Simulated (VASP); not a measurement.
Set up this calculation in VASP 6.6.1, as the native input.

```
Task                   : single point
Functional             : LDA
Potentials or basis    : VASP PAW LDA potentials, release 64 (Mg)
Cutoff                 : 600 eV
k mesh                 : 8 × 5 × 5
Occupations            : fermi-dirac, width 0.15 eV
Spin                   : no spin polarisation
Dipole correction      : no
Further INCAR settings : ALGO = Normal; EDIFF = 1e-06; NBANDS = 9
```

The structure of Mg lies in POSCAR:

```
Mg
1.0
    3.0282020000      0.0000000000      0.0000000000
    0.0000000000      4.9346150000      0.0000000000
    0.0000000000      0.0000000000      4.9824970000
Mg
2
Direct
    0.0000000000      0.0000000000      0.1008350000
    0.5000000000      0.5000000000      0.8991650000
```

The input as run:

INCAR

```
ALGO = Normal ; EDIFF = 1E-6
ENCUT = 600 ; GGA = CA
GGA_COMPAT = False ; ISIF = 2
ISMEAR = -1 ; LASPH = True
LCHARG = False ; LREAL = False
LWAVE = False ; NBANDS = 9
NELM = 120 ; PREC = Accurate
SIGMA = 0.15
```

KPOINTS

```
k-points
0
Gamma
  8 5 5
```

Potentials or basis: VASP PAW LDA potentials, release 64 (Mg).

Launch:

```console
$ cat potpaw_LDA.64/Mg/POTCAR > POTCAR
$ mpirun -np 1 vasp_std > vasp.out
```

It gave:

| Property | Result |
| --- | --- |
| Pressure | -1.6 GPa |
| Largest force | 0.042 eV/Å |
| Band gap on the k mesh | zero (bands 2 and 3 overlap by 2.00 eV) |

Run time: 36 s on 1 thread of AMD EPYC 7R43 64-Core Processor (Zen 3) (shared host), peak memory 0.14 GiB.
